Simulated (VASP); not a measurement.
Wanted: the native input for a VASP 6.6.1 run.

```yaml
Task: single point
Functional: PBE
Potentials_or_basis: VASP PAW PBE potentials, release 64 (B, P)
Cutoff: 500 eV
k_mesh: 8 × 8 × 8
Occupations: gaussian, width 0.01 eV
Spin: no spin polarisation
Dipole_correction: no
Further_INCAR_settings: ALGO = Normal; EDIFF = 1e-06; NBANDS = 11
```

The structure of BP lies in POSCAR:

```
BP
1.0
    0.0000000000      2.2690000000      2.2690000000
    2.2690000000      0.0000000000      2.2690000000
    2.2690000000      2.2690000000      0.0000000000
B P
1 1
Direct
    0.0000000000      0.0000000000      0.0000000000
    0.7500000000      0.7500000000      0.7500000000
```

These files were run (other wordings do the same):

INCAR

```
PREC     = Accurate       # precision mode
ENCUT    = 500            # plane-wave cutoff, eV
EDIFF    = 1E-6           # SCF threshold, eV
ISMEAR   = 0              # smearing method
SIGMA    = 0.01           # smearing width, eV
LREAL    = False          # projectors in reciprocal space
LASPH    = True           # aspherical terms in the spheres
NELM     = 120            # most SCF steps
ALGO     = Normal         # electronic algorithm
ISIF     = 2              # what is computed and relaxed
LWAVE    = False          # write WAVECAR
LCHARG   = False          # write CHGCAR
GGA      = PE             # functional
NBANDS   = 11             # bands
GGA_COMPAT= False
```

KPOINTS

```
regular mesh
0
Gamma
  8 8 8
```

Potentials or basis: VASP PAW PBE potentials, release 64 (B, P).

Run with:

```sh
$ cat potpaw_PBE.64/B/POTCAR potpaw_PBE.64/P/POTCAR > POTCAR
$ mpirun -np 1 vasp_std > vasp.out
```

Results of the run:

```yaml
Pressure: 0.9 GPa
Band_gap_on_the_k_mesh: 1.27 eV (least direct gap 3.40 eV)
```

Run time: 9 s on 1 thread of Intel(R) Xeon(R) Platinum 8259CL CPU @ 2.50GHz (Skylake/Cascade Lake), on a shared host, peak memory 0.13 GiB.
